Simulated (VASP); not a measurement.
# Pt (Fm-3m) in VASP: notebook, part 2 of 2

VASP 6.6.1. Earlier steps stand in the parts before.

## Step 4: Single point, revPBE, collinear spin (15.20 Å³/atom)

This run uses another cell than the first one, of 15.20 Å³/atom.

File INCAR:

```
PREC = Accurate
ENCUT = 520
EDIFF = 1E-6
ISMEAR = -1
SIGMA = 0.05
LREAL = False
LASPH = True
NELM = 150
ALGO = Normal
ISIF = 2
LWAVE = False
LCHARG = True
ISPIN = 2
MAGMOM = 1
LORBIT = 11
LMAXMIX = 4
GGA = RE
LELF = True
LVHAR = True
NBANDS = 15
```

File KPOINTS:

```
regular mesh
0
Gamma
  22 22 22
```

File POSCAR:

```
Pt
1.0
    0.0000000000      1.9658894062      1.9658894062
    1.9658894062      0.0000000000      1.9658894062
    1.9658894062      1.9658894062      0.0000000000
Pt
1
Direct
    0.0000000000      0.0000000000      0.0000000000
```

Potentials or basis: VASP PAW PBE potentials, release 64 (Pt).

The run is started by

```bash
cat potpaw_PBE.64/Pt/POTCAR > POTCAR
mpirun -np 1 vasp_std > vasp.out
```

OUTCAR:

```text
PREC = Accurate
   ENCUT = 520
   EDIFF = 1E-6
   ISMEAR = -1
   LREAL = False
   LASPH = True
   NELM = 150
   ISIF = 2
   ISPIN = 2
   LORBIT = 11
   GGA = RE

 ion  position               nearest neighbor table
   1  0.000  0.000  0.000-

  LATTYP: Found a face centered cubic cell.
 ALAT       =     3.9317788124

  Lattice vectors:

 A1 = (   0.0000000000,   1.9658894062,   1.9658894062)
 A2 = (   1.9658894062,   0.0000000000,   1.9658894062)
 A3 = (   1.9658894062,   1.9658894062,   0.0000000000)

Analysis of symmetry for initial positions (statically):
=====================================================================
 Subroutine PRICEL returns:
 Original cell was already a primitive cell.

 Routine SETGRP: Setting up the symmetry group for a
 face centered cubic supercell.

 Subroutine GETGRP returns: Found 48 space group operations
 (whereof 48 operations were pure point group operations)
 out of a pool of 48 trial point group operations.

The static configuration has the point symmetry O_h .

Analysis of symmetry for dynamics (positions and initial velocities):
=====================================================================
 Subroutine PRICEL returns:
 Original cell was already a primitive cell.

 Routine SETGRP: Setting up the symmetry group for a
 face centered cubic supercell.

 Subroutine GETGRP returns: Found 48 space group operations
 (whereof 48 operations were pure point group operations)
 out of a pool of 48 trial point group operations.

The dynamic configuration has the point symmetry O_h .

Analysis of structural, dynamic, and magnetic symmetry:
=====================================================================
 Subroutine PRICEL returns:
 Original cell was already a primitive cell.

 Routine SETGRP: Setting up the symmetry group for a
 face centered cubic supercell.

 Subroutine GETGRP returns: Found 48 space group operations
 (whereof 48 operations were pure point group operations)
 out of a pool of 48 trial point group operations.

The overall configuration has the point symmetry O_h .

 Subroutine INISYM returns: Found 48 space group operations
 (whereof 48 operations are pure point group operations),
 and found     1 'primitive' translations

----------------------------------------------------------------------------------------

                                     Primitive cell

  volume of cell :      15.1952

  direct lattice vectors                    reciprocal lattice vectors
     0.000000000  1.965889406  1.965889406    -0.254337807  0.254337807  0.254337807
     1.965889406  0.000000000  1.965889406     0.254337807 -0.254337807  0.254337807
     1.965889406  1.965889406  0.000000000     0.254337807  0.254337807 -0.254337807

  length of vectors
     2.780187460  2.780187460  2.780187460     0.440526004  0.440526004  0.440526004

  position of ions in fractional coordinates (direct lattice)
     0.000000000  0.000000000  0.000000000

  ion indices of the primitive-cell ions
   primitive index   ion index
                 1           1

----------------------------------------------------------------------------------------

 KPOINTS: regular mesh

Automatic generation of k-mesh.
 Grid dimensions read from file:
 generate k-points for:   22   22   22

 Generating k-lattice:

[... 66 lines left out ...]
   NFREE  =      0    steps in history (QN), initial steepest desc. (CG)
   ISIF   =      2    stress and relaxation
   ISYM   =      2    0-nonsym 1-usesym 2-fastsym
   POTIM  = 0.5000    time-step for ionic-motion
   TEBEG  =    0.0;   TEEND  =   0.0 temperature during run
   PSTRESS=    0.0 pullay stress
   NELECT =      10.0000    total number of electrons
   NUPDOWN=      -1.0000    fix difference up-down
   EMIN   =  10.00;   EMAX   =-10.00  energy-range for DOS
   EFERMI =   0.00;   METHOD = LEGACY
   ISMEAR =    -1;   SIGMA  =   0.05  broadening in eV -4-tet -1-fermi 0-gaus
   EFERMI_NEDOS =   21; number of points for ismear=-14 and -15
   IALGO  =     38    algorithm
   IMIX   =      4    mixing-type and parameters
     AMIX     =   0.40;   BMIX     =  1.00
     AMIX_MAG =   1.60;   BMIX_MAG =  1.00
  volume/ion in A,a.u.               =      15.20       102.54
  Fermi-wavevector in a.u.,A,eV,Ry     =   1.423986  2.690944 27.589029  2.027736
  Thomas-Fermi vector in A             =   2.544525
   LORBIT       =     11    0 simple, 1 ext, 2 COOP (PROOUT), +10 PAW based schemes
   GGA     = RE    functional components
   LHFCALC =     F    Hartree Fock is set to
   AEXX    =    0.0000 exact exchange contribution
   IVDW    =     0    specifies the selected vdW correction
   LEPSILON=     F    determine dielectric tensor
   LRPA    =     F    only Hartree local field effects (RPA)
 spin polarized calculation
  energy-cutoff  :      520.00
  volume of cell :       15.20
 maximum number of plane-waves:       424
 NGX is ok and might be reduce to    24

 number of electron      10.0000000 magnetization      -0.0090625

 number of electron      10.0000000 magnetization       0.0008428

 Free energy of the ion-electron system (eV)
  ---------------------------------------------------
  ext. energy  EPLUGINS =         0.00000000
  ---------------------------------------------------
  free energy    TOTEN  =        -5.56791404 eV

  energy without entropy =       -5.55271895  energy(sigma->0) =       -5.56031650

 E-fermi :  11.1691     XC(G=0): -13.4055

 val. band max:       11.1674514639   @ k =   0.4545   0.0455   0.0000
 cond. band min:      11.1705820779   @ k =   0.4091   0.2727   0.0000
 fundamental gap:      0.0031306141
 Fermi energy:        11.1691485479

 spin component 1

 k-point     1 :       0.0000    0.0000    0.0000
  band No.  band energies     occupation
      1       1.0707      1.00000
      2       7.4421      1.00000
      3       7.4421      1.00000
      4       7.4421      1.00000
      5       9.5637      1.00000
      6       9.5637      1.00000
      7      25.8222      0.00000
      8      30.7631      0.00000
      9      30.7631      0.00000
     10      30.7631      0.00000
     11      36.0725      0.00000
     12      43.1537      0.00000
     13      43.1537      0.00000
     14      43.1537      0.00000
[... 403 lines left out ...]
      4      10.0304      1.00000
      5      11.1166      0.74114
      6      11.8250      0.00000
      7      17.2052      0.00000
      8      25.5520      0.00000
      9      29.8353      0.00000
     10      30.2795      0.00000
     11      39.0688      0.00000
     12      39.4262      0.00000
     13      40.6745      0.00000
     14      44.0282      0.00000
     15      44.1025      0.00000

 [... further k-points ...]

 spin component 2

 k-point     1 :       0.0000    0.0000    0.0000
  band No.  band energies     occupation
      1       1.0707      1.00000
      2       7.4427      1.00000
      3       7.4427      1.00000
      4       7.4427      1.00000
      5       9.5643      1.00000
      6       9.5643      1.00000
      7      25.8221      0.00000
      8      30.7631      0.00000
      9      30.7631      0.00000
     10      30.7631      0.00000
     11      36.0723      0.00000
     12      43.1538      0.00000
     13      43.1538      0.00000
     14      43.1538      0.00000
[... 403 lines left out ...]
      4      10.0306      1.00000
      5      11.1172      0.73853
      6      11.8255      0.00000
      7      17.2057      0.00000
      8      25.5519      0.00000
      9      29.8354      0.00000
     10      30.2796      0.00000
     11      39.0688      0.00000
     12      39.4262      0.00000
     13      40.6745      0.00000
     14      44.0292      0.00000
     15      44.1074      0.00000

 [... further k-points ...]
[... 5 lines left out ...]
  --------------------------------------------------------------------------------------
  -------------------------------------------------------------------------------------
  Total        0.9781412      0.9781412      0.9781412      0.0000000     -0.0000000     -0.0000000
  in kB      103.1347195    103.1347195    103.1347195      0.0000000     -0.0000000     -0.0000000
  external PRESSURE =     103.1347195 kB  Pullay stress =       0.0000000 kB

 VOLUME and BASIS-vectors are now :
 -----------------------------------------------------------------------------
  energy-cutoff  :      520.00
  volume of cell :       15.20
      direct lattice vectors                 reciprocal lattice vectors
     0.000000000  1.965889406  1.965889406    -0.254337807  0.254337807  0.254337807
     1.965889406  0.000000000  1.965889406     0.254337807 -0.254337807  0.254337807
     1.965889406  1.965889406  0.000000000     0.254337807  0.254337807 -0.254337807

 POSITION                                       TOTAL-FORCE (eV/Angst)
 -----------------------------------------------------------------------------------
      0.00000      0.00000      0.00000         0.000000      0.000000      0.000000
 -----------------------------------------------------------------------------------
    total drift:                               -0.000000      0.000000     -0.000000

  FREE ENERGIE OF THE ION-ELECTRON SYSTEM (eV)
  ---------------------------------------------------
  free  energy   TOTEN  =        -5.5679140445 eV

  energy  without entropy=       -5.5527189539  energy(sigma->0) =       -5.56031650

 total charge

# of ion       s       p       d       tot
------------------------------------------
    1        0.635   0.604   8.042   9.281

 magnetization (x)

# of ion       s       p       d       tot
------------------------------------------
    1       -0.000  -0.000   0.001   0.001
```

Run time: 53 s. Hardware: 1 thread of Intel Xeon 6975P-C (Granite Rapids), shared host; peak memory 0.24 GiB.

What came out:

| Property | Result |
| --- | --- |
| Free energy | -5.5679 eV |
| Pressure | 10.3 GPa |
| Band gap on the k mesh | zero (filled and empty bands overlap) |
| Net moment | 0.00 μB per cell |
| Valence electrons inside the program's atomic spheres | Pt 9.28 |

Levels at points of the mesh, in eV from the Fermi level:
Spin up:
| k point | band 1 | band 2 | band 3 | band 4 | band 5 | band 6 | band 7 | band 8 | band 9 | band 10 |
| --- | --- | --- | --- | --- | --- | --- | --- | --- | --- | --- |
| (0.00, 0.00, 0.00) | -10.10 | -3.73 | -3.73 | -3.73 | -1.61 | -1.61 | 14.65 | 19.59 | 19.59 | 19.59 |
| (0.50, 0.00, 0.00) | -7.22 | -3.79 | -3.79 | -0.42 | 0.05 | 0.05 | 5.81 | 14.22 | 18.95 | 18.95 |
| (0.50, 0.50, 0.00) | -6.98 | -6.52 | 0.01 | 0.49 | 0.49 | 1.82 | 8.84 | 11.40 | 11.40 | 20.07 |
Spin down:
```csv
k point,band 2,band 3,band 4,band 5,band 6,band 7,band 8,band 9
"(0.00, 0.00, 0.00)",-3.73,-3.73,-3.73,-1.60,-1.60,14.65,19.59,19.59
"(0.50, 0.00, 0.00)",-3.79,-3.79,-0.42,0.05,0.05,5.81,14.22,18.95
"(0.50, 0.50, 0.00)",-6.52,0.01,0.49,0.49,1.82,8.84,11.40,11.40
```

Caveat: the cell stands under pressure; the PAW data sets were made with another functional, which shifts forces and pressure a little; spin-orbit coupling is left out, which moves the levels of the heavy elements.

## Step 5: Single point, revPBE, collinear spin

This run uses another cell than the first one, of 15.83 Å³/atom.

INCAR: that of step 4 with these lines changed.

```diff
@@ -2,3 +2,3 @@
 ENCUT = 520
-EDIFF = 1E-6
+EDIFF = 1E-7
 ISMEAR = -1
```

KPOINTS is that of step 4.

File POSCAR:

```
Pt
1.0
    0.0000000000      1.9928227449      1.9928227449
    1.9928227449      0.0000000000      1.9928227449
    1.9928227449      1.9928227449      0.0000000000
Pt
1
Direct
    0.0000000000      0.0000000000      0.0000000000
```

The run is started by

```bash
cat potpaw_PBE.64/Pt/POTCAR > POTCAR
mpirun -np 1 vasp_std > vasp.out
```

Run time: 63 s. Hardware: 1 thread of Intel Xeon 6975P-C (Granite Rapids), shared host; peak memory 0.24 GiB.

The run converged. Its results:

| Quantity | Value |
| --- | --- |
| Free energy | -5.5872 eV |
| Pressure | -0.4 GPa |
| Band gap on the k mesh | zero (filled and empty bands overlap) |
| Net moment | 0.00 μB per cell |
| Valence electrons inside the program's atomic spheres | Pt 9.18 |

Levels at points of the mesh, in eV from the Fermi level:
Spin up:
```
           k point  band 1  band 2  band 3  band 4  band 5  band 6  band 7  band 8  band 9  band 10
(0.00, 0.00, 0.00)   -9.65   -3.48   -3.48   -3.48   -1.50   -1.50   14.76   19.47   19.47    19.47
(0.50, 0.00, 0.00)   -6.81   -3.54   -3.54   -0.25    0.04    0.04    5.51   14.32   18.67    18.67
(0.50, 0.50, 0.00)   -6.54   -6.11    0.00    0.45    0.45    1.90    8.41   11.27   11.27    19.57
```
Spin down:
```csv
k point,band 2,band 3,band 4,band 5,band 6,band 7,band 8,band 9
"(0.00, 0.00, 0.00)",-3.48,-3.48,-3.48,-1.50,-1.50,14.76,19.47,19.47
"(0.50, 0.00, 0.00)",-3.54,-3.54,-0.25,0.04,0.04,5.51,14.32,18.67
"(0.50, 0.50, 0.00)",-6.11,0.00,0.45,0.45,1.90,8.41,11.27,11.27
```

Caveat: the PAW data sets were made with another functional, which shifts forces and pressure a little; spin-orbit coupling is left out, which moves the levels of the heavy elements.

## Step 6: The runs side by side

| cell | gap on the mesh (eV) | pressure (GPa) | moment (μB) |
| --- | --- | --- | --- |
| a = 2.701 Å, angles 60.0°, 1 atom | none | 42.1 | 0.00 |
| a = 2.741 Å, angles 60.0°, 1 atom | none | 24.1 | 0.00 |
| a = 2.780 Å, angles 60.0°, 1 atom | none | 10.3 | 0.00 |
| a = 2.818 Å, angles 60.0°, 1 atom | none | -0.4 | 0.00 |

Alike in all rows: task single point; level revPBE; potentials or basis VASP PAW PBE potentials, release 64 (Pt); spin collinear; k mesh 22 × 22 × 22; cutoff (eV) 520; smearing fermi-dirac 0.05 eV.

Caveats: the PAW data sets were made with another functional, which shifts forces and pressure a little; spin-orbit coupling is left out, which moves the levels of the heavy elements; the cell stands under pressure (at least some runs).

Total energies depend on the potentials used, so only differences within one code and one set of settings carry meaning.
